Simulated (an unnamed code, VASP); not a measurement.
Pt2C: VASP beside the unnamed code

```
Pt C
1.0
     3.47156    0.00000    0.00000
     0.00000    3.47156    0.00000
     0.00000    0.00000    3.51035
Pt C
2 1
Direct
  0.50000 0.00000 0.74132
  0.00000 0.50000 0.25868
  0.00000 0.00000 0.00000
```

Change from the starting cell: species swapped into the Ta2H type (P-4m2, No. 115).

Alike in both runs: task relaxation of cell and atoms; functional PBE; k mesh 6 × 6 × 6; occupations gaussian, width 0.1 eV; no spin polarisation.

|  | VASP | unnamed code |
| --- | --- | --- |
| version | VASP 6.6.1 | unnamed code |
| potentials or method | VASP PAW PBE potentials, release 64 (Pt, C) | scalar-relativistic, plane waves, PAW |
| plane-wave cutoff (eV) | 600 | 420 |
| valence electrons in the cell | 24 | 40 |

|  | VASP | unnamed code | unnamed code less VASP |
| --- | --- | --- | --- |
| gap on the k mesh at the Fermi level, each at its own relaxed structure (eV) | none | none | - |
| relaxed volume (Å³/atom) | 13.56 | 13.59 | +0.033 |
| relaxed length of the cell vector where the two differ most in proportion (Å) | 4.967 | 4.992 | +0.0241 |

A gap of «none» marks a metal or a gap that the smearing closes. VASP's potentials hold 24 valence electrons a cell and the unnamed code's 40, so a difference there can come from the potentials and not from the codes.

Neither program's run includes spin-orbit coupling.

Run times:

- unnamed code: 74 s of wall time on 1 thread of an Arm Neoverse V1, started by `dft run input.yaml --threads 1 --pin off --max-ram 2560MiB --backend cpu --events-out ev --progress --plain --runs-dir out`.

Each run was timed once on a host shared with other jobs, which can slow it. The unnamed code's time covers its whole relaxation, of 19 steps. The unnamed code was a development build.
